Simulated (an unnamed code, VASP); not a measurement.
**GaRe2Sb3: VASP beside the unnamed code**

```
Ga Re Sb
1.0
     4.54961    0.00000    0.00000
    -2.27480    3.94008    0.00000
     0.00000    0.00000    7.44975
Ga Re Sb
1 2 3
Direct
  0.00000 0.00000 0.50000
  0.66667 0.33333 0.09491
  0.33333 0.66667 0.90509
  0.00000 0.00000 0.00000
  0.66667 0.33333 0.72643
  0.33333 0.66667 0.27357
```

Change from the starting cell: species swapped into the Ba2ClF3 type (P-3m1, No. 164).

Alike in both runs: task relaxation of cell and atoms; functional PBE; k mesh 6 × 6 × 4; occupations gaussian, width 0.1 eV; no spin polarisation.

```csv
,VASP,unnamed code
version,VASP 6.6.1,unnamed code
potentials or method,"VASP PAW PBE potentials, release 64 (Ga_d, Re, Sb)","scalar-relativistic, plane waves, PAW"
plane-wave cutoff (eV),600,420
valence electrons in the cell,42,88
```

VASP gave:

```
gap on the k mesh at the Fermi level, each at its own relaxed structure (eV)  : none
relaxed volume (Å³/atom)                                                      : 22.25
relaxed length of the cell vector where the two differ most in proportion (Å) : 7.438
```

**Question.** Estimate the unnamed code's values.

**Answer.** gap on the k mesh at the Fermi level, each at its own relaxed structure (eV): none; relaxed volume (Å³/atom): 22.26; relaxed length of the cell vector where the two differ most in proportion (Å): 7.442.

A gap of «none» marks a metal or a gap that the smearing closes. VASP's potentials hold 42 valence electrons a cell and the unnamed code's 88, so a difference there can come from the potentials and not from the codes.

Spin-orbit coupling is off throughout.

Cost of the runs:

|  | VASP | unnamed code |
| --- | --- | --- |
| wall time | not given | 36 s |
| run on | 1 core | 1 thread |
| processor | virtual AMD Turin | Intel Xeon Platinum 8259CL (Skylake/Cascade Lake) |
| launch command | `mpirun -np 1 vasp_std > vasp.out` | `dft run input.yaml --threads 1 --pin off --max-ram 2560MiB --backend cpu --events-out ev --progress --plain --runs-dir out` |

Each run was timed once on a host shared with other jobs, which can slow it. The unnamed code's time covers its whole relaxation, of 4 steps. The unnamed code was a development build.
